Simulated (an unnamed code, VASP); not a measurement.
**SiS4: VASP beside the unnamed code**

```
CELL_PARAMETERS angstrom
-3.72452 3.72452 3.64098
3.72452 -3.72452 3.64098
3.72452 3.72452 -3.64098
ATOMIC_POSITIONS crystal
Si 0.00000 0.00000 0.00000
Si 0.75000 0.25000 0.50000
S 0.07206 0.83583 0.23623
S 0.58583 0.84960 0.26377
S 0.59960 0.83583 0.76377
S 0.58583 0.32206 0.73623
S 0.67794 0.41417 0.26377
S 0.16417 0.92794 0.76377
S 0.15040 0.41417 0.73623
S 0.16417 0.40040 0.23623
```

Alike in both runs: functional PBE; k mesh 4 × 4 × 4; occupations gaussian, width 0.1 eV; no spin polarisation.

The unnamed code relaxed the structure, and its values are those at the end. VASP's run is a single point on that final structure, the one shown.

```csv
,VASP,unnamed code
version,VASP 6.6.1,unnamed code
potentials or method,"VASP PAW PBE potentials, release 64 (Si, S), cutoff 520 eV","scalar-relativistic, plane waves, PAW"
valence electrons in the cell,56,56
```

|  | VASP | unnamed code | unnamed code less VASP |
| --- | --- | --- | --- |
| gap on the k mesh at the Fermi level (eV) | none | none | - |
| pressure (GPa) | -0.2 | 0.0 | +0.20 |
| rms of the force components (eV/Å) | 0.039 | 0.021 | -0.0174 |

A gap of «none» marks a metal or a gap that the smearing closes.
